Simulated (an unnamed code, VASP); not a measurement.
One calculation of SiO2, two programs

```xyz
24
Lattice="4.2056 0.0000 0.0000 0.0000 4.2056 0.0000 0.0000 0.0000 23.3798" Properties=species:S:1:pos:R:3 pbc="T T T"
Si    0.0000    0.0000    7.2239
Si    2.1028    2.1028    8.1368
Si    0.0000    0.0000    9.7639
Si    2.1028    2.1028   10.9535
Si    0.0000    0.0000   12.4263
Si    2.1028    2.1028   13.6159
Si    0.0000    0.0000   15.2430
Si    2.1028    2.1028   16.1559
O     3.0542    3.0542    6.8559
O     1.1514    1.1514    6.8559
O     3.3484    0.8571    8.3726
O     0.8571    3.3484    8.3726
O     2.9279    2.9279    9.6424
O     1.2777    1.2777    9.6424
O     3.3867    0.8189   11.0455
O     0.8189    3.3867   11.0455
O     2.9217    2.9217   12.3343
O     1.2839    1.2839   12.3343
O     3.3805    0.8251   13.7373
O     0.8251    3.3805   13.7373
O     2.9599    2.9599   15.0071
O     1.2457    1.2457   15.0071
O     3.2542    0.9514   16.5239
O     0.9514    3.2542   16.5239
```

Alike in both runs: functional PBE; dispersion D3(BJ); k mesh 6 × 6 × 1; occupations gaussian, width 0.03 eV; no spin polarisation.

The unnamed code relaxed the structure, and its values are those at the end. VASP's run is a single point on that final structure, the one shown.

|  | VASP | unnamed code |
| --- | --- | --- |
| version | VASP 6.6.1 | unnamed code |
| potentials or method | VASP PAW PBE potentials, release 64 (Si, O) | scalar-relativistic, plane waves, PAW |
| plane-wave cutoff (eV) | 520 | 420 |
| valence electrons in the cell | 128 | 128 |

The unnamed code gave:

- gap on the k mesh at the Fermi level (eV): 2.58
- least direct gap on the mesh (eV): 2.58
- rms of the force components (eV/Å): 0.002

**Question.** Which values does VASP return?

**Answer.** gap on the k mesh at the Fermi level (eV): 2.54; least direct gap on the mesh (eV): 2.54; rms of the force components (eV/Å): 0.019.

Run times:

|  | unnamed code | VASP |
| --- | --- | --- |
| wall time | 7.7 s | not given |
| run on | 2 threads | 1 core |
| processor | AMD EPYC 7R13 (Zen 3) | virtual AMD Turin |
| GPUs | 1 NVIDIA H100 GPU | none |
| launch command | not recorded | `mpirun -np 1 vasp_std > vasp.out` |

Each run was timed once on a shared host, so it is rough. The unnamed code's time covers its whole relaxation, of 3 steps. The unnamed code was a development build.
